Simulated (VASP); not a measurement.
# AlN (F-43m) in VASP: single point with B3LYP

Aim: the single point of AlN with B3LYP.

Everything below comes from runs of VASP 6.6.1. Logs are shortened: lines on timing, memory, paths and dates and some standing lists are left out, and cuts for length are marked.

## Step 1: The cell of the first run

The structure is cubic, space group F-43m (No. 216). The conventional cell has a = 4.368 Å, b = 4.368 Å, c = 4.368 Å, α = 90.00°, β = 90.00°, γ = 90.00°. Within 2.5 Å of Al (site symmetry -43m) lie 4 N at 1.89 Å. Within 2.5 Å of N (site symmetry -43m) lie 4 Al at 1.89 Å.

## Step 2: Single point, B3LYP

POSCAR reads:

```
AlN
1.0
    0.0000000000      2.1839940000      2.1839940000
    2.1839940000      0.0000000000      2.1839940000
    2.1839940000      2.1839940000      0.0000000000
Al N
1 1
Direct
    0.0000000000      0.0000000000      0.0000000000
    0.7500000000      0.7500000000      0.7500000000
```

INCAR.step1 reads:

```
SYSTEM = AlN
ALGO = Normal ; EDIFF = 1E-5
ENCUT = 520 ; GGA = PE
GGA_COMPAT = .FALSE. ; ISIF = 2
ISMEAR = 0 ; LASPH = .TRUE.
LCHARG = .FALSE. ; LREAL = .FALSE.
LWAVE = .TRUE. ; NBANDS = 11
NELM = 120 ; PREC = Accurate
SIGMA = 0.01
```

INCAR.step2 reads:

```
SYSTEM = AlN
AEXX = 0.2 ; AGGAC = 0.81
AGGAX = 0.72 ; ALDAC = 0.19
ALGO = Normal ; EDIFF = 1E-6
ENCUT = 520 ; GGA = B3
GGA_COMPAT = .FALSE. ; ISIF = 2
ISMEAR = 0 ; ISTART = 1
LASPH = .TRUE. ; LCHARG = .FALSE.
LHFCALC = .TRUE. ; LREAL = .FALSE.
LWAVE = .FALSE. ; NBANDS = 11
NELM = 120 ; PREC = Accurate
PRECFOCK = Normal ; SIGMA = 0.01
```

KPOINTS reads:

```
k-points
0
G
  4 4 4
  0 0 0
```

Potentials or basis: VASP PAW PBE potentials, release 64 (Al, N).

Launch:

```bash
cat potpaw_PBE.64/Al/POTCAR potpaw_PBE.64/N/POTCAR > POTCAR
cp INCAR.step1 INCAR
mpirun -np 1 vasp_std > vasp.out
cp INCAR.step2 INCAR
mpirun -np 1 vasp_std > vasp.out
```

OUTCAR:

```text
SYSTEM = AlN
   AEXX = 0.2
   EDIFF = 1E-6
   ENCUT = 520
   GGA = B3
   ISIF = 2
   ISMEAR = 0
   ISTART = 1
   LASPH = .TRUE.
   LHFCALC = .TRUE.
   LREAL = .FALSE.
   NELM = 120
   PREC = Accurate
   PRECFOCK = Normal

 ion  position               nearest neighbor table
   1  0.000  0.000  0.000-   2 1.89   2 1.89   2 1.89   2 1.89
   2  0.750  0.750  0.750-   1 1.89   1 1.89   1 1.89   1 1.89

  LATTYP: Found a face centered cubic cell.
 ALAT       =     4.3679880000

  Lattice vectors:

 A1 = (   0.0000000000,   2.1839940000,   2.1839940000)
 A2 = (   2.1839940000,   0.0000000000,   2.1839940000)
 A3 = (   2.1839940000,   2.1839940000,   0.0000000000)

Analysis of symmetry for initial positions (statically):
=====================================================================
 Subroutine PRICEL returns:
 Original cell was already a primitive cell.

 Routine SETGRP: Setting up the symmetry group for a
 face centered cubic supercell.

 Subroutine GETGRP returns: Found 24 space group operations
 (whereof 24 operations were pure point group operations)
 out of a pool of 48 trial point group operations.

The static configuration has the point symmetry T_d .

Analysis of symmetry for dynamics (positions and initial velocities):
=====================================================================
 Subroutine PRICEL returns:
 Original cell was already a primitive cell.

 Routine SETGRP: Setting up the symmetry group for a
 face centered cubic supercell.

 Subroutine GETGRP returns: Found 24 space group operations
 (whereof 24 operations were pure point group operations)
 out of a pool of 48 trial point group operations.

The dynamic configuration has the point symmetry T_d .

 Subroutine INISYM returns: Found 24 space group operations
 (whereof 24 operations are pure point group operations),
 and found     1 'primitive' translations

----------------------------------------------------------------------------------------

                                     Primitive cell

  volume of cell :      20.8346

  direct lattice vectors                    reciprocal lattice vectors
     0.000000000  2.183994000  2.183994000    -0.228938358  0.228938358  0.228938358
     2.183994000  0.000000000  2.183994000     0.228938358 -0.228938358  0.228938358
     2.183994000  2.183994000  0.000000000     0.228938358  0.228938358 -0.228938358

  length of vectors
     3.088633935  3.088633935  3.088633935     0.396532868  0.396532868  0.396532868

  position of ions in fractional coordinates (direct lattice)
     0.000000000  0.000000000  0.000000000
     0.750000000  0.750000000  0.750000000

  ion indices of the primitive-cell ions
   primitive index   ion index
                 1           1
                 2           2

----------------------------------------------------------------------------------------

 KPOINTS: k-points

Automatic generation of k-mesh.
 Grid dimensions read from file:
 generate k-points for:    4    4    4

 Generating k-lattice:

  Cartesian coordinates                     Fractional coordinates (reciprocal lattice)
    -0.057234589  0.057234589  0.057234589     0.250000000  0.000000000  0.000000000
     0.057234589 -0.057234589  0.057234589     0.000000000  0.250000000  0.000000000
     0.057234589  0.057234589 -0.057234589     0.000000000  0.000000000  0.250000000

  Length of vectors
     0.099133217  0.099133217  0.099133217

  Shift w.r.t. Gamma in fractional coordinates (k-lattice)
     0.000000000  0.000000000  0.000000000

 Subroutine IBZKPT returns following result:
 ===========================================

 Found      8 irreducible k-points:

 Following reciprocal coordinates:
            Coordinates               Weight
  0.000000  0.000000  0.000000      1.000000
  0.250000  0.000000  0.000000      8.000000
  0.500000  0.000000  0.000000      4.000000
  0.250000  0.250000  0.000000      6.000000
  0.500000  0.250000  0.000000     24.000000
 -0.250000  0.250000  0.000000     12.000000
  0.500000  0.500000  0.000000      3.000000
 -0.250000  0.500000  0.250000      6.000000
   k-points           NKPTS =      8   k-points in BZ     NKDIM =     64   number of bands    NBANDS=     11
   number of dos      NEDOS =    301   number of ions     NIONS =      2
   total plane-waves  NPLWV =  13824
   dimension x,y,z NGX =    24 NGY =   24 NGZ =   24
   dimension x,y,z NGXF=    48 NGYF=   48 NGZF=   48
   ions per type =               1   1
   NGX,Y,Z   is equivalent  to a cutoff of  12.92, 12.92, 12.92 a.u.
   NGXF,Y,Z  is equivalent  to a cutoff of  25.84, 25.84, 25.84 a.u.
 SYSTEM =  AlN
   PREC   = accura    normal or accurate (medium, high low for compatibility)
   ISTART =      1    job   : 0-new  1-cont  2-samecut
   ICHARG =      0    charge: 1-file 2-atom 10-const
   ISPIN  =      1    spin polarized calculation?
   LNONCOLLINEAR =      F non collinear calculations
   LSORBIT =      F    spin-orbit coupling
   LASPH  =      T    aspherical Exc in radial PAW
   ENCUT  =  520.0 eV  38.22 Ry    6.18 a.u.   5.74  5.74  5.74*2*pi/ulx,y,z
   NELM   =    120;   NELMIN=  2; NELMDL=  0     # of ELM steps
   EDIFF  = 0.1E-05   stopping-criterion for ELM
   LREAL  =      F    real-space projection
   EDIFFG = 0.1E-04   stopping-criterion for IOM
   NSW    =      0    number of steps for IOM
   IBRION =     -1    ionic relax: 0-MD 1-quasi-New 2-CG
   NFREE  =      0    steps in history (QN), initial steepest desc. (CG)
   ISIF   =      2    stress and relaxation
   ISYM   =      3    0-nonsym 1-usesym 2-fastsym
   POTIM  = 0.5000    time-step for ionic-motion
   TEBEG  =    0.0;   TEEND  =   0.0 temperature during run
   PSTRESS=    0.0 pullay stress
   NELECT =       8.0000    total number of electrons
   NUPDOWN=      -1.0000    fix difference up-down
   EMIN   =  10.00;   EMAX   =-10.00  energy-range for DOS
   EFERMI =   0.00;   METHOD = LEGACY
   ISMEAR =     0;   SIGMA  =   0.01  broadening in eV -4-tet -1-fermi 0-gaus
   EFERMI_NEDOS =   21; number of points for ismear=-14 and -15
   IALGO  =     38    algorithm
   IMIX   =      1    mixing-type and parameters
     AMIX     =   0.40;   BMIX     =  1.00
     AMIX_MAG =   1.60;   BMIX_MAG =  1.00
  volume/ion in A,a.u.               =      10.42        70.30
  Fermi-wavevector in a.u.,A,eV,Ry     =   1.189899  2.248583 19.263936  1.415859
  Thomas-Fermi vector in A             =   2.325996
   LORBIT       =      0    0 simple, 1 ext, 2 COOP (PROOUT), +10 PAW based schemes
   GGA     = B3    functional components
   LHFCALC =     T    Hartree Fock is set to
   PRECFOCK=normal    Normal, Fast or Accurate (Low or Medium for compatibility)
   ENCUT4O =  -1.0   cutoff for four orbital integrals eV
   NKREDX  =     1    reduce k-point grid by
   NKREDY  =     1    reduce k-point grid by
   NKREDZ  =     1    reduce k-point grid by
   AEXX    =    0.2000 exact exchange contribution
   HFSCREEN=    0.0000 screening length (either q_TF or 0.3 A-1)
   HFSCREENC=   0.0000 screening length for correlation (either q_TF or 0.3 A-1)
   ENCUTFOCK=  -1.0 apply spherical cutoff to Coloumb kernel
   IVDW    =     0    specifies the selected vdW correction
   LEPSILON=     F    determine dielectric tensor
   LRPA    =     F    only Hartree local field effects (RPA)
 non-spin polarized calculation
 Gauss-broadening in eV      SIGMA  =   0.01
  energy-cutoff  :      520.00
  volume of cell :       20.83
 maximum number of plane-waves:       568
 NGX is ok and might be reduce to    24

 number of electron       8.0000000 magnetization

 Free energy of the ion-electron system (eV)
  ---------------------------------------------------
  ext. energy  EPLUGINS =         0.00000000
  ---------------------------------------------------
  free energy    TOTEN  =       -16.85527342 eV

  energy without entropy =      -16.85527342  energy(sigma->0) =      -16.85527342

 E-fermi :   5.1951     XC(G=0):  -8.6629

 val. band max:        5.1084321665   @ k =   0.0000   0.0000   0.0000
 cond. band min:      10.3925705478   @ k =   0.5000   0.5000   0.0000
 fundamental gap:      5.2841383813
 Fermi energy:         5.1950792957

 k-point     1 :       0.0000    0.0000    0.0000
  band No.  band energies     occupation
      1     -10.9626      2.00000
      2       5.1084      2.00000
      3       5.1084      2.00000
      4       5.1084      2.00000
      5      11.3289      0.00000
      6      19.7185      0.00000
      7      19.7185      0.00000
      8      19.7185      0.00000
      9      25.0777      0.00000
     10      25.0777      0.00000
     11      26.6079      0.00000

 k-point     2 :       0.2500    0.0000    0.0000
  band No.  band energies     occupation
      1     -10.0714      2.00000
      2       1.7312      2.00000
      3       4.8328      2.00000
      4       4.8328      2.00000
      5      13.6247      0.00000
      6      18.2317      0.00000
      7      19.5272      0.00000
      8      19.5272      0.00000
      9      23.6356      0.00000
     10      23.6356      0.00000
     11      24.7185      0.00000

 k-point     3 :       0.5000    0.0000    0.0000
  band No.  band energies     occupation
      1      -8.8268      2.00000
      2      -1.0341      2.00000
      3       4.5874      2.00000
      4       4.5874      2.00000
      5      14.5075      0.00000
      6      17.3134      0.00000
      7      18.3223      0.00000
      8      18.3223      0.00000
      9      25.5086      0.00000
     10      27.6633      0.00000
     11      27.6633      0.00000
[... 43 lines left out ...]
 k-point     7 :       0.5000    0.5000    0.0000
  band No.  band energies     occupation
      1      -8.1574      2.00000
      2      -0.0746      2.00000
      3       3.2133      2.00000
      4       3.2133      2.00000
      5      10.3926      0.00000
      6      15.7156      0.00000
      7      21.4953      0.00000
      8      23.2460      0.00000
      9      23.2460      0.00000
     10      31.2000      0.00000
     11      31.6545      0.00000

 k-point     8 :      -0.2500    0.5000    0.2500
  band No.  band energies     occupation
      1      -8.1013      2.00000
      2       1.0874      2.00000
      3       1.5152      2.00000
      4       2.3536      2.00000
      5      13.1871      0.00000
      6      18.7651      0.00000
      7      19.2555      0.00000
      8      19.4543      0.00000
      9      24.6877      0.00000
     10      26.4647      0.00000
     11      32.7265      0.00000

------------------------ aborting loop because EDIFF is reached ----------------------------------------

  FORCE on cell =-STRESS in cart. coord.  units (eV):
  Direction    XX          YY          ZZ          XY          YZ          ZX
  --------------------------------------------------------------------------------------
  -------------------------------------------------------------------------------------
  Total        0.4042105      0.4042105      0.4042105      0.0000000      0.0000000     -0.0000000
  in kB       31.0837834     31.0837834     31.0837834      0.0000000      0.0000000     -0.0000000
  external PRESSURE =      31.0837834 kB  Pullay stress =       0.0000000 kB

 VOLUME and BASIS-vectors are now :
 -----------------------------------------------------------------------------
  energy-cutoff  :      520.00
  volume of cell :       20.83
      direct lattice vectors                 reciprocal lattice vectors
     0.000000000  2.183994000  2.183994000    -0.228938358  0.228938358  0.228938358
     2.183994000  0.000000000  2.183994000     0.228938358 -0.228938358  0.228938358
     2.183994000  2.183994000  0.000000000     0.228938358  0.228938358 -0.228938358

 POSITION                                       TOTAL-FORCE (eV/Angst)
 -----------------------------------------------------------------------------------
      0.00000      0.00000      0.00000        -0.000000     -0.000000     -0.000000
      3.27599      3.27599      3.27599         0.000000      0.000000      0.000000
 -----------------------------------------------------------------------------------
    total drift:                               -0.000002     -0.000005     -0.000005

  FREE ENERGIE OF THE ION-ELECTRON SYSTEM (eV)
  ---------------------------------------------------
  free  energy   TOTEN  =       -16.8552734245 eV

  energy  without entropy=      -16.8552734245  energy(sigma->0) =      -16.85527342
```

It took 74 s on 1 thread of Intel Xeon 8481C, shared host; peak memory 0.14 GiB.

Results:

* Free energy: -16.8553 eV
* Pressure: 3.1 GPa
* Band gap on the k mesh: 5.28 eV (least direct gap 6.22 eV)

Caveat: the k points lie up to 0.62 Å⁻¹ apart; the PAW data sets were made with another functional, which shifts forces and pressure a little.
